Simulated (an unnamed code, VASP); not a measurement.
MgSe: VASP beside the unnamed code

```
Mg Se
1.0
     0.00000    2.99822    2.92514
     2.99822    0.00000    2.92514
     2.99822    2.99822    0.00000
Mg Se
1 1
Direct
  0.00000 0.00000 0.00000
  0.25000 0.25000 0.25000
```

Change from the starting cell: strained cell.

Alike in both runs: functional PBEsol; k mesh 6 × 6 × 6; occupations gaussian, width 0.02 eV; no spin polarisation.

The unnamed code relaxed the structure, and its values are those at the end. VASP's run is a single point on that final structure, the one shown.

|  | VASP | unnamed code |
| --- | --- | --- |
| version | VASP 6.6.1 | unnamed code |
| potentials or method | VASP PAW PBE potentials, release 64 (Mg, Se), cutoff 600 eV | scalar-relativistic, plane waves, PAW |
| valence electrons in the cell | 8 | 26 |

|  | VASP | unnamed code | unnamed code less VASP |
| --- | --- | --- | --- |
| gap on the k mesh at the Fermi level (eV) | 2.45 | 2.45 | -0.002 |
| least direct gap on the mesh (eV) | 2.45 | 2.45 | -0.002 |
| pressure (GPa) | -0.3 | -0.3 | 0.00 |

VASP's potentials were made for PBE, not for PBEsol, and the unnamed code warns of the same on its side. VASP's potentials hold 8 valence electrons a cell and the unnamed code's 26, so a difference there can come from the potentials and not from the codes. The unnamed code's warnings: stress scf threshold loose.

Cost of the runs:

- unnamed code: 0.68 s of wall time on 4 threads of an Intel Xeon 6975P-C (Granite Rapids), started by `dft run input.yaml --threads 4 --pin off --max-ram 10240MiB --backend cpu --events-out ev --progress --plain --runs-dir out`.

Each time is that of a single run on a host shared with other jobs, which can slow it. The unnamed code's time covers its whole relaxation. The unnamed code was a development build.
